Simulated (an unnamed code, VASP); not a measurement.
# ZnS: VASP beside the unnamed code

File POSCAR:

```
ZnS
1.0
    3.8828561833      0.0000000000      0.0000000000
   -1.9414280917      3.3626520940      0.0000000000
    0.0000000000      0.0000000000      6.2457351519
Zn S
2 2
Direct
    0.3333333333      0.6666666667      0.0053880718
    0.6666666667      0.3333333333      0.5053880718
    0.3333333333      0.6666666667      0.3796119282
    0.6666666667      0.3333333333      0.8796119282
```

The input INCAR.step1:

```
PREC = Accurate ; ENCUT = 520
ISMEAR = 0 ; SIGMA = 0.05
LREAL = False ; LASPH = True
NELM = 100 ; NBANDS = 26
GGA = PE ; ALGO = Normal
EDIFF = 1E-4 ; LWAVE = True
LCHARG = False
```

The input INCAR.step2:

```
PREC = Accurate ; ENCUT = 520
EDIFF = 1E-6 ; ISMEAR = 0
SIGMA = 0.05 ; LREAL = False
LASPH = True ; NELM = 100
ALGO = Normal ; ISIF = 2
LWAVE = False ; LCHARG = False
METAGGA = R2SCAN ; LMIXTAU = True
NBANDS = 26 ; ISTART = 1
```

Contents of KPOINTS:

```
regular mesh
0
Gamma
  6 6 4
```

Input for the unnamed code:

```yaml
crystal:
  lattice:
    - [3.8828561833, 0.0, 0.0]
    - [-1.9414280917, 3.362652094, 0.0]
    - [0.0, 0.0, 6.2457351519]
  atoms:
    - { symbol: Zn, position: [0.3333333333, 0.6666666667, 0.0053880718] }
    - { symbol: Zn, position: [0.6666666667, 0.3333333333, 0.5053880718] }
    - { symbol: S, position: [0.3333333333, 0.6666666667, 0.3796119282] }
    - { symbol: S, position: [0.6666666667, 0.3333333333, 0.8796119282] }
basis:
  ecutwfc: 500
kpoints:
  mp_grid: { grid: [6, 6, 4] }
hamiltonian:
  xc: r2scan
scf:
  occupations: { method: gaussian, width: 0.05 }
output:
  forces: true
  stress: true
  eigenvalues: true
```

Change from the starting cell: strain +0.0200 x Voigt [1, 1, 0, 0, 0, 0], atoms carried along.

Alike in both runs: task single point; functional r2SCAN; k mesh 6 × 6 × 4; occupations gaussian, width 0.05 eV; no spin polarisation.

|  | VASP | unnamed code |
| --- | --- | --- |
| version | VASP 6.6.1 | unnamed code |
| potentials or method | VASP PAW PBE potentials, release 64 (Zn, S) | scalar-relativistic, plane waves, PAW |
| plane-wave cutoff (eV) | 520 | 500 |
| valence electrons in the cell | 36 | 36 |

VASP gave:

| Quantity | Value |
| --- | --- |
| gap on the k mesh at the Fermi level (eV) | 2.63 |
| least direct gap on the mesh (eV) | 2.63 |
| pressure (GPa) | -2.8 |
| traceless stress, the component that is largest in VASP (GPa) | 1.71 |
| rms of the force components (eV/Å) | 0.062 |

Problem. Which values does the unnamed code return?

Solution. gap on the k mesh at the Fermi level (eV): 2.63; least direct gap on the mesh (eV): 2.63; pressure (GPa): -2.8; traceless stress, the component that is largest in VASP (GPa): 1.68; rms of the force components (eV/Å): 0.067.

VASP's potentials were made for PBE, not for r2SCAN. Atom by atom the forces differ by 0.005 eV/Å (rms over components). With one functional, cell and mesh, what is left measures potentials, basis and numerics.

Cost of the runs:

- unnamed code: 7 s of wall time on 1 thread of an Intel Xeon at 2.7 GHz, started by `dft run input.yaml --threads 1 --pin off --max-ram 2560MiB --backend cpu --events-out ev --progress --plain --runs-dir out`.

Each run was timed once on a shared host, so it is rough. A time includes anything else that the run computed. The unnamed code was a development build. These times show the scale of the cost.
